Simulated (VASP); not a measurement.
Write the native input for VASP 6.6.1 that does the following.

```
Task                   : single point
Functional             : LDA
Potentials or basis    : VASP PAW LDA potentials, release 64 (Tl_d, Se)
Cutoff                 : 400 eV
k mesh                 : 3 × 3 × 3
Occupations            : methfessel-paxton, width 0.114 eV
Spin                   : no spin polarisation
Dipole correction      : no
Further INCAR settings : ALGO = Normal; EDIFF = 1e-06; NBANDS = 44
```

The structure of Tl4Se3 (a cell with a defect) lies in POSCAR:

```
Tl4Se3
1.0
   -4.0640430000      4.0640430000      3.5471690000
    4.0640430000     -4.0640430000      3.5471690000
    4.0640430000      4.0640430000     -3.5471690000
Tl Se
4 3
Direct
    0.2678458894      0.2071001000     -0.0525450887
    0.7055706088      0.7668663432     -0.0532803172
    0.8507748647      0.3507218387      0.6338936374
    0.1822188943      0.6832212213      0.3594583030
    0.6890637236      0.1890188176      0.8970055189
    0.1763858320      1.3108083763      0.5331218198
    0.8112348945      0.6772000184      0.5345254713
```

These files were run (other wordings do the same):

INCAR

```
PREC = Accurate ; ENCUT = 400
EDIFF = 1E-6 ; ISMEAR = 1
SIGMA = 0.114 ; LREAL = False
LASPH = True ; NELM = 120
ALGO = Normal ; ISIF = 2
LWAVE = False ; LCHARG = True
LELF = True ; LVHAR = True
NBANDS = 44 ; GGA_COMPAT = False
```

KPOINTS

```
Automatic mesh
0
Gamma
  3 3 3
```

Potentials or basis: VASP PAW LDA potentials, release 64 (Tl_d, Se).

The run is started by

```sh
$ cat potpaw_LDA.64/Tl_d/POTCAR potpaw_LDA.64/Se/POTCAR > POTCAR
$ mpirun -np 1 vasp_std > vasp.out
```

Results of the run:

- Pressure: -1.4 GPa
- Largest force: 0.030 eV/Å
- Band gap on the k mesh: 1.00 eV

Caveat: spin-orbit coupling is left out, which moves the levels of the heavy elements.

It took 59 s on 1 thread of Intel(R) Xeon(R) 6975P-C (Granite Rapids), with other jobs on the host, peak memory 0.28 GiB.
